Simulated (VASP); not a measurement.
# InAs (I-4m2) in VASP: notebook

InAs is run at these levels: PBEsol; tasks: single point.

Program: VASP 6.6.1. These are calculated values, not measurements. Logs are shortened: lines on timing, memory, paths and dates and some standing lists are left out, and cuts for length are marked.

## (1) The cell of the first run

The structure is tetragonal, space group I-4m2 (No. 119). The conventional cell has a = 4.281 Å, b = 4.281 Å, c = 6.179 Å, α = 90.00°, β = 90.00°, γ = 90.00°. In (site symmetry -4m2) has 4 As at 2.64 Å within 3.5 Å. As (site symmetry -4m2) has 4 In at 2.64 Å within 3.5 Å.

## (2) Single point, PBEsol (strained cell)

INCAR reads:

```
ALGO     = Normal         # electronic algorithm
EDIFF    = 1E-6           # SCF threshold, eV
ENCUT    = 500            # plane-wave cutoff, eV
GGA      = PS             # functional
GGA_COMPAT= F            
ISIF     = 2              # what is computed and relaxed
ISMEAR   = 0              # smearing method
LASPH    = T              # aspherical terms in the spheres
LCHARG   = F              # write CHGCAR
LREAL    = F              # projectors in reciprocal space
LWAVE    = F              # write WAVECAR
NBANDS   = 16             # bands
NELM     = 120            # most SCF steps
PREC     = Accurate       # precision mode
SIGMA    = 0.1            # smearing width, eV
```

KPOINTS reads:

```
k-points
0
Gamma
  10 10 10
```

POSCAR reads:

```
InAs
1.0
    0.0000000000      3.0273227699      3.0893432304
    3.0273227699      0.0000000000      3.0893432304
    3.0273227699      3.0273227699      0.0000000000
In As
1 1
Direct
    0.0000000000      0.0000000000      0.0000000000
    0.2500000000      0.2500000000      0.2500000000
```

Potentials or basis: VASP PAW PBE potentials, release 64 (In_d, As).

Command:

```sh
cat potpaw_PBE.64/In_d/POTCAR potpaw_PBE.64/As/POTCAR > POTCAR
mpirun -np 1 vasp_std > vasp.out
```

OUTCAR:

```text
EDIFF = 1E-6
   ENCUT = 500
   GGA = PS
   ISIF = 2
   ISMEAR = 0
   LASPH = T
   LREAL = F
   NELM = 120
   PREC = Accurate

 ion  position               nearest neighbor table
   1  0.000  0.000  0.000-   2 2.64   2 2.64   2 2.64   2 2.64
   2  0.250  0.250  0.250-   1 2.64   1 2.64   1 2.64   1 2.64

  LATTYP: Found a body centered tetragonal cell.
 ALAT       =     4.2812809189
 C/A-ratio  =     1.4431864150

  Lattice vectors:

 A1 = (  -3.0273227699,   0.0000000000,   3.0893432304)
 A2 = (   3.0273227699,   0.0000000000,   3.0893432304)
 A3 = (   0.0000000000,   3.0273227699,  -3.0893432304)

Analysis of symmetry for initial positions (statically):
=====================================================================
 Subroutine PRICEL returns:
 Original cell was already a primitive cell.

 Routine SETGRP: Setting up the symmetry group for a
 body centered tetragonal supercell.

 Subroutine GETGRP returns: Found  8 space group operations
 (whereof  8 operations were pure point group operations)
 out of a pool of 16 trial point group operations.

The static configuration has the point symmetry D_2d.

Analysis of symmetry for dynamics (positions and initial velocities):
=====================================================================
 Subroutine PRICEL returns:
 Original cell was already a primitive cell.

 Routine SETGRP: Setting up the symmetry group for a
 body centered tetragonal supercell.

 Subroutine GETGRP returns: Found  8 space group operations
 (whereof  8 operations were pure point group operations)
 out of a pool of 16 trial point group operations.

The dynamic configuration has the point symmetry D_2d.

 Subroutine INISYM returns: Found  8 space group operations
 (whereof  8 operations are pure point group operations),
 and found     1 'primitive' translations

----------------------------------------------------------------------------------------

                                     Primitive cell

  volume of cell :      56.6257

  direct lattice vectors                    reciprocal lattice vectors
     0.000000000  3.027322770  3.089343230    -0.165162435  0.165162435  0.161846698
     3.027322770  0.000000000  3.089343230     0.165162435 -0.165162435  0.161846698
     3.027322770  3.027322770  0.000000000     0.165162435  0.165162435 -0.161846698

  length of vectors
     4.325358338  4.325358338  4.281280919     0.284168284  0.284168284  0.284168284

[... 79 lines left out ...]
   NELM   =    120;   NELMIN=  2; NELMDL= -5     # of ELM steps
   EDIFF  = 0.1E-05   stopping-criterion for ELM
   LREAL  =      F    real-space projection
   EDIFFG = 0.1E-04   stopping-criterion for IOM
   NSW    =      0    number of steps for IOM
   IBRION =     -1    ionic relax: 0-MD 1-quasi-New 2-CG
   NFREE  =      0    steps in history (QN), initial steepest desc. (CG)
   ISIF   =      2    stress and relaxation
   ISYM   =      2    0-nonsym 1-usesym 2-fastsym
   POTIM  = 0.5000    time-step for ionic-motion
   TEBEG  =    0.0;   TEEND  =   0.0 temperature during run
   PSTRESS=    0.0 pullay stress
   NELECT =      18.0000    total number of electrons
   NUPDOWN=      -1.0000    fix difference up-down
   EMIN   =  10.00;   EMAX   =-10.00  energy-range for DOS
   EFERMI =   0.00;   METHOD = LEGACY
   ISMEAR =     0;   SIGMA  =   0.10  broadening in eV -4-tet -1-fermi 0-gaus
   EFERMI_NEDOS =   21; number of points for ismear=-14 and -15
   IALGO  =     38    algorithm
   IMIX   =      4    mixing-type and parameters
     AMIX     =   0.40;   BMIX     =  1.00
     AMIX_MAG =   1.60;   BMIX_MAG =  1.00
  volume/ion in A,a.u.               =      28.31       191.06
  Fermi-wavevector in a.u.,A,eV,Ry     =   1.117278  2.111349 16.984281  1.248309
  Thomas-Fermi vector in A             =   2.253899
   LORBIT       =      0    0 simple, 1 ext, 2 COOP (PROOUT), +10 PAW based schemes
   GGA     = PS    functional components
   LHFCALC =     F    Hartree Fock is set to
   AEXX    =    0.0000 exact exchange contribution
   IVDW    =     0    specifies the selected vdW correction
   LEPSILON=     F    determine dielectric tensor
   LRPA    =     F    only Hartree local field effects (RPA)
 non-spin polarized calculation
 Gauss-broadening in eV      SIGMA  =   0.10
  energy-cutoff  :      500.00
  volume of cell :       56.63
 maximum number of plane-waves:      1451
   NGX = 15   NGY = 15   NGZ = 15

 number of electron      17.9999994 magnetization

 Free energy of the ion-electron system (eV)
  ---------------------------------------------------
  ext. energy  EPLUGINS =         0.00000000
  ---------------------------------------------------
  free energy    TOTEN  =        -8.48823040 eV

  energy without entropy =       -8.48803170  energy(sigma->0) =       -8.48813105

 E-fermi :   4.1894     XC(G=0):  -9.1801

 val. band max:        4.1655088629   @ k =   0.0000   0.0000   0.0000
 cond. band min:       4.9510088328   @ k =   0.5000   0.0000   0.0000
 fundamental gap:      0.7854999699
 Fermi energy:         4.1894402158

 k-point     1 :       0.0000    0.0000    0.0000
  band No.  band energies     occupation
      1     -10.1563      2.00000
      2     -10.1493      2.00000
      3     -10.1493      2.00000
      4     -10.0349      2.00000
      5     -10.0324      2.00000
      6      -7.6032      2.00000
[... 433 lines left out ...]
      3     -10.0923      2.00000
      4     -10.0546      2.00000
      5     -10.0203      2.00000
      6      -6.2265      2.00000
[... 8 lines left out ...]
     15      15.1866      0.00000
     16      15.8944      0.00000

 [... further k-points ...]

------------------------ aborting loop because EDIFF is reached ----------------------------------------

  FORCE on cell =-STRESS in cart. coord.  units (eV):
  Direction    XX          YY          ZZ          XY          YZ          ZX
  --------------------------------------------------------------------------------------
  -------------------------------------------------------------------------------------
  Total        0.0304450      0.0304450     -0.2249941      0.0000000     -0.0000000     -0.0000000
  in kB        0.8614171      0.8614171     -6.3660211      0.0000000     -0.0000000     -0.0000000
  external PRESSURE =      -1.5477289 kB  Pullay stress =       0.0000000 kB

 VOLUME and BASIS-vectors are now :
 -----------------------------------------------------------------------------
  energy-cutoff  :      500.00
  volume of cell :       56.63
      direct lattice vectors                 reciprocal lattice vectors
     0.000000000  3.027322770  3.089343230    -0.165162435  0.165162435  0.161846698
     3.027322770  0.000000000  3.089343230     0.165162435 -0.165162435  0.161846698
     3.027322770  3.027322770  0.000000000     0.165162435  0.165162435 -0.161846698

 POSITION                                       TOTAL-FORCE (eV/Angst)
 -----------------------------------------------------------------------------------
      0.00000      0.00000      0.00000        -0.000000     -0.000000      0.000000
      1.51366      1.51366      1.54467         0.000000      0.000000     -0.000000
 -----------------------------------------------------------------------------------
    total drift:                               -0.000000     -0.000000      0.000000

  FREE ENERGIE OF THE ION-ELECTRON SYSTEM (eV)
  ---------------------------------------------------
  free  energy   TOTEN  =        -8.4882304009 eV

  energy  without entropy=       -8.4880317046  energy(sigma->0) =       -8.48813105
```

OSZICAR:

```text
N       E                     dE             d eps       ncg     rms          rms(c)
DAV:   1     0.112473624874E+03    0.11247E+03   -0.80872E+03  3280   0.117E+03
DAV:   2    -0.128610947171E+01   -0.11376E+03   -0.10902E+03  3672   0.293E+02
DAV:   3    -0.858065519021E+01   -0.72945E+01   -0.72627E+01  4152   0.732E+01
DAV:   4    -0.876875506402E+01   -0.18810E+00   -0.18806E+00  4064   0.132E+01
DAV:   5    -0.877772755790E+01   -0.89725E-02   -0.89724E-02  4832   0.243E+00    0.429E+00
DAV:   6    -0.851959104249E+01    0.25814E+00   -0.38088E-01  5152   0.110E+01    0.235E+00
DAV:   7    -0.848939861600E+01    0.30192E-01   -0.10250E-01  4568   0.312E+00    0.673E-01
DAV:   8    -0.848789785313E+01    0.15008E-02   -0.12374E-02  4152   0.125E+00    0.189E-01
DAV:   9    -0.848814230883E+01   -0.24446E-03   -0.86292E-04  4120   0.258E-01    0.105E-01
DAV:  10    -0.848821177319E+01   -0.69464E-04   -0.12084E-04  4968   0.153E-01    0.635E-02
DAV:  11    -0.848823058862E+01   -0.18815E-04   -0.48363E-05  3912   0.943E-02    0.426E-02
DAV:  12    -0.848823040087E+01    0.18775E-06   -0.45263E-06  3768   0.212E-02
   1 F= -.84882304E+01 E0= -.84881311E+01  d E =-.198696E-03
```

stdout:

```text
POSCAR found type information on POSCAR InAs
 POSCAR found :  2 types and       2 ions
 scaLAPACK will be used
 -----------------------------------------------------------------------------
|                                                                             |
|                                                                             |
|     You enforced a specific xc type in the INCAR file but a different       |
|     I HOPE YOU KNOW WHAT YOU ARE DOING!                                     |
|                                                                             |
 -----------------------------------------------------------------------------

 LDA part: xc-table for (Slater+PW92), standard interpolation
 POSCAR, INCAR and KPOINTS ok, starting setup
 FFT: planning ... GRIDC
 FFT: planning ... GRID_SOFT
 FFT: planning ... GRID
 WAVECAR not read
 entering main loop
```

Wall time 66 s (1 thread of Intel Xeon 8481C, shared host); peak memory 0.24 GiB.

What came out:

- Free energy: -8.4882 eV
- Pressure: -0.2 GPa
- Band gap on the k mesh: zero (filled and empty bands touch)

Caveat: the cell differs from its parent crystal (strained cell); semilocal functionals underestimate gaps, and a narrow one can read as zero; the PAW data sets were made with another functional, which shifts forces and pressure a little; spin-orbit coupling is left out, which moves the levels of the heavy elements.

## (3) Single point, PBEsol (strained cell)

INCAR reads:

```
SYSTEM = InAs
ALGO     = Normal         ! electronic algorithm
EDIFF    = 1E-6           ! SCF threshold, eV
ENCUT    = 500            ! plane-wave cutoff, eV
GGA      = PS             ! functional
GGA_COMPAT= .False.      
ISIF     = 2              ! what is computed and relaxed
ISMEAR   = 0              ! smearing method
LASPH    = .True.         ! aspherical terms in the spheres
LCHARG   = .False.        ! write CHGCAR
LREAL    = .False.        ! projectors in reciprocal space
LWAVE    = .False.        ! write WAVECAR
NBANDS   = 16             ! bands
NELM     = 120            ! most SCF steps
PREC     = Accurate       ! precision mode
SIGMA    = 0.1            ! smearing width, eV
```

KPOINTS reads:

```
k-points
0
Gamma
  10 10 10
  0 0 0
```

POSCAR reads:

```
InAs
1.0
    0.0000000000      3.0322740821      3.0893432304
    3.0322740821      0.0000000000      3.0893432304
    3.0322740821      3.0322740821      0.0000000000
In As
1 1
Direct
    0.0000000000      0.0000000000      0.0000000000
    0.2500000000      0.2500000000      0.2500000000
```

Potentials or basis: VASP PAW PBE potentials, release 64 (In_d, As).

Command:

```sh
cat potpaw_PBE.64/In_d/POTCAR potpaw_PBE.64/As/POTCAR > POTCAR
mpirun -np 1 vasp_std > vasp.out
```

Wall time 43 s (1 thread of Intel Xeon (Emerald Rapids), shared host); peak memory 0.24 GiB.

It converged, with:

```
Free energy            : -8.4883 eV
Pressure               : -0.3 GPa
Band gap on the k mesh : zero (filled and empty bands touch)
```

Stress tensor (GPa, compression positive):
```
-0.11  0.00  0.00
 0.00 -0.11  0.00
 0.00  0.00 -0.77
```

Levels at points of the mesh, in eV from the Fermi level:
```tsv
k point	band 7	band 8	band 9	band 10	band 11	band 12
(0.00, 0.00, 0.00)	-0.48	-0.12	-0.02	-0.02	3.78	3.78
(0.50, 0.00, 0.00)	-5.73	-1.07	-0.95	0.76	4.50	4.61
(0.50, 0.50, 0.00)	-5.89	-2.24	-2.24	1.49	2.03	8.74
(0.50, 0.00, 0.50)	-5.79	-2.35	-2.34	1.40	1.87	8.88
```

Caveat: the cell differs from its parent crystal (strained cell); semilocal functionals underestimate gaps, and a narrow one can read as zero; the PAW data sets were made with another functional, which shifts forces and pressure a little; spin-orbit coupling is left out, which moves the levels of the heavy elements.

The gap in the log of VASP goes by the Fermi energy; the results here count the filled bands.